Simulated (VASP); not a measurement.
Input of a VASP 6.6.1 run:

File POSCAR:

```
V2O5
1.0
    3.5450000000      0.0000000000      0.0000000000
    0.0000000000     11.4980000000      0.0000000000
    0.0000000000      0.0000000000      4.3450000000
V O
4 10
Direct
    0.0000000000      0.1484624874      0.8844720250
    0.0000000000      0.8515375126      0.8844720250
    0.5000000000      0.6484624874      0.1155279750
    0.5000000000      0.3515375126      0.1155279750
    0.0000000000      0.3191332682      0.0053349900
    0.0000000000      0.6808667318      0.0053349900
    0.5000000000      0.8191332682      0.9946650100
    0.5000000000      0.1808667318      0.9946650100
    0.0000000000      0.0000000000      0.9958495982
    0.5000000000      0.5000000000      0.0041504018
    0.0000000000      0.1450294804      0.5198353543
    0.0000000000      0.8549705196      0.5198353543
    0.5000000000      0.6450294804      0.4801646457
    0.5000000000      0.3549705196      0.4801646457
```

Contents of INCAR.step1:

```
PREC = Accurate
ENCUT = 520
ISMEAR = -1
SIGMA = 0.02
LREAL = F
LASPH = T
NELM = 100
NBANDS = 69
GGA = PE
ALGO = Normal
EDIFF = 1E-4
LWAVE = T
LCHARG = F
```

INCAR.step2

```
PREC = Accurate
ENCUT = 520
EDIFF = 1E-8
ISMEAR = -1
SIGMA = 0.02
LREAL = F
LASPH = T
NELM = 100
ALGO = Normal
ISIF = 2
LWAVE = F
LCHARG = F
METAGGA = R2SCAN
LMIXTAU = T
LEFG = T
NBANDS = 69
ISTART = 1
```

Contents of KPOINTS:

```
Automatic mesh
0
Gamma
  6 2 5
```

Potentials or basis: VASP PAW PBE potentials, release 64 (V_sv, O).

Run with:

```console
$ cat potpaw_PBE.64/V_sv/POTCAR potpaw_PBE.64/O/POTCAR > POTCAR
$ cp INCAR.step1 INCAR
$ mpirun -np 1 vasp_std > vasp.out
$ cp INCAR.step2 INCAR
$ mpirun -np 1 vasp_std > vasp.out
```

**Question.** What does it give for the largest force?

**Answer.** 0.347 eV/Å.

**Question.** Estimate the band gap on the k mesh.

**Answer.** 2.19 eV (least direct gap 2.40 eV).

**Question.** Predict the pressure.

**Answer.** 0.3 GPa.

Electric field gradients, principal values (V/Å²):
```
atom   least  middle  greatest (by size)
 1 V  -2.023  -5.108               7.132
 2 V  -2.023  -5.108               7.132
 3 V  -2.023  -5.108               7.132
 4 V  -2.023  -5.108               7.132
 5 O   7.035  43.064             -50.099
 6 O   7.035  43.064             -50.099
 7 O   7.035  43.064             -50.099
 8 O   7.035  43.064             -50.099
 9 O  29.255  30.434             -59.689
10 O  29.255  30.434             -59.689
11 O   1.699   9.480             -11.179
12 O   1.699   9.480             -11.179
13 O   1.699   9.480             -11.179
14 O   1.699   9.480             -11.179
```

Caveat: without QUAD_EFG the Cq values of the log hold for a quadrupole moment of 1 mb, not for the nuclei; the PAW data sets were made with another functional, which shifts forces and pressure a little; an odd mesh through Γ misses points on the zone boundary, where band edges can lie.

Timing: the VASP run behind this (14 atoms in its input) took 13 min on one MPI rank of Intel Xeon Platinum 8559C (Emerald Rapids). The host was shared, so the time is rough.
